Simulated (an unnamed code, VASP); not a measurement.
**Two plane-wave programs on Pd**

```xyz
2
Lattice="0.0000 2.6784 2.6784 2.6784 0.0000 2.6784 2.6784 2.6784 0.0000" Properties=species:S:1:pos:R:3 pbc="T T T"
Pd   -0.5089   -0.8303   -0.8303
Pd    0.5089    0.8303    0.8303
```

Change from the starting cell: shortest bond scaled by 0.76, PAW files.

Alike in both runs: task electric field gradients; functional r2SCAN; k mesh 10 × 10 × 10; occupations fermi-dirac, width 0.05 eV; no spin polarisation.

```csv
,VASP,unnamed code
version,VASP 6.6.1,unnamed code
potentials or method,"VASP PAW PBE potentials, release 64 (Pd_sv_GW)","PAW with the unnamed code's default frozen-core files, scalar-relativistic"
plane-wave cutoff (eV),510,500
valence electrons in the cell,36,36
```

The unnamed code gave:

```
rms of the force components (eV/Å)                   : 19.303
size of Vzz on the site where it differs most (V/Å²) : 323.4
```

Problem. What did VASP give for the same quantities?

Solution. rms of the force components (eV/Å): 19.798; size of Vzz on the site where it differs most (V/Å²): 288.4.

VASP's potentials were made for PBE, not for r2SCAN. Atom by atom the forces differ by 0.495 eV/Å (rms over components).

Noted on VASP's run: the cell as given lies far from equilibrium.

Cost of the runs:

- unnamed code: 12 s of wall time on 1 thread of an Arm Neoverse V2, started by `dft run input.yaml --threads 1 --pin off --max-ram 2048MiB --backend cpu --events-out ev --progress --plain --runs-dir out`.

Each run was timed once on a host shared with other jobs, which can slow it. A run may also have computed things that aren't shown. The unnamed code was a development build.
